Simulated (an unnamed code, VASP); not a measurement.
**RuAu: VASP beside the unnamed code**

File POSCAR:

```
RuAu
1.0
    3.3085435500      0.0000000000      0.0000000000
    0.0000000000      3.3085435500      0.0000000000
    0.0000000000      0.0000000000      3.3085435500
Ru Au
1 1
Direct
    0.0000000000      0.0000000000      0.0000000000
    0.5000000000      0.5000000000      0.5000000000
```

The input INCAR.step1:

```
SYSTEM = RuAu
PREC     = Accurate       ! precision mode
ENCUT    = 550            ! plane-wave cutoff, eV
ISMEAR   = -1             ! smearing method
SIGMA    = 0.1            ! smearing width, eV
LREAL    = .False.        ! projectors in reciprocal space
LASPH    = .True.         ! aspherical terms in the spheres
NELM     = 120            ! most SCF steps
NBANDS   = 20             ! bands
GGA      = PE             ! functional
ALGO     = Normal         ! electronic algorithm
EDIFF    = 1E-5           ! SCF threshold, eV
LWAVE    = .True.         ! write WAVECAR
LCHARG   = .False.        ! write CHGCAR
GGA_COMPAT= .False.
```

INCAR.step2

```
SYSTEM = RuAu
PREC     = Accurate       ! precision mode
ENCUT    = 550            ! plane-wave cutoff, eV
EDIFF    = 1E-6           ! SCF threshold, eV
ISMEAR   = -1             ! smearing method
SIGMA    = 0.1            ! smearing width, eV
LREAL    = .False.        ! projectors in reciprocal space
LASPH    = .True.         ! aspherical terms in the spheres
NELM     = 120            ! most SCF steps
ALGO     = Normal         ! electronic algorithm
ISIF     = 2              ! what is computed and relaxed
LWAVE    = .False.        ! write WAVECAR
LCHARG   = .True.         ! write CHGCAR
METAGGA  = R2SCAN         ! meta-GGA
LMIXTAU  = .True.       
LELF     = .True.         ! ELF
LVHAR    = .True.       
NBANDS   = 20             ! bands
ISTART   = 1            
GGA_COMPAT= .False.
```

File KPOINTS:

```
Automatic mesh
0
Gamma
  10 10 10
  0 0 0
```

Input for the unnamed code:

```yaml
crystal:
  lattice:
    - [3.30854355, 0.0, 0.0]
    - [0.0, 3.30854355, 0.0]
    - [0.0, 0.0, 3.30854355]
  atoms:
    - { symbol: Ru, position: [0.0, 0.0, 0.0] }
    - { symbol: Au, position: [0.5, 0.5, 0.5] }
  symmetry: { tolerance: 0.0003 }
kpoints:
  mp_grid: { grid: [10, 10, 10], shift: [0, 0, 0] }
  band_path:
    path:
      - [0.0, 0.0, 0.0]
      - [0.0, 0.5, 0.0]
      - [0.5, 0.5, 0.0]
      - [0.0, 0.0, 0.0]
      - [0.5, 0.5, 0.5]
      - [0.0, 0.5, 0.0]
      - [0.5, 0.5, 0.5]
      - [0.5, 0.5, 0.0]
    npoints: 8
magnetization:
  spin_polarized: false
scf:
  occupations: { method: fermi_dirac }
  lower_state_search: "off"
  max_iter: 200
hamiltonian:
  pseudopotentials: { kind: paw }
  xc: r2scan
basis:
  ecutwfc: 500
  fft_grid_basis: typed
output:
  forces: true
  stress: true
  eigenvalues: true
  bader: true
  populations: true
  elf: true
  write_potential: true
  volumetric_format: npy
  dos:
    e_range: [-12, 8]
    de: 0.05
    projected: { site_lists: { Au: [Au], Ru: [Ru] } }
checkpoint:
  read: saved_state
```

Alike in both runs: task single point; functional r2SCAN; k mesh 10 × 10 × 10; no spin polarisation.

|  | VASP | unnamed code |
| --- | --- | --- |
| version | VASP 6.6.1 | unnamed code |
| potentials or method | VASP PAW PBE potentials, release 64 (Ru_pv, Au), cutoff 550 eV | PAW plane waves |
| occupations | fermi-dirac, width 0.1 eV | fermi-dirac |
| valence electrons in the cell | 25 | 35 |

VASP gave:

* pressure (GPa): -22.7

Q: Which values does the unnamed code return?

A: Pressure (GPa): -22.9.

VASP's potentials were made for PBE, not for r2SCAN. VASP's potentials hold 25 valence electrons a cell and the unnamed code's 35, so a difference there can come from the potentials and not from the codes.

Neither program's run includes spin-orbit coupling.
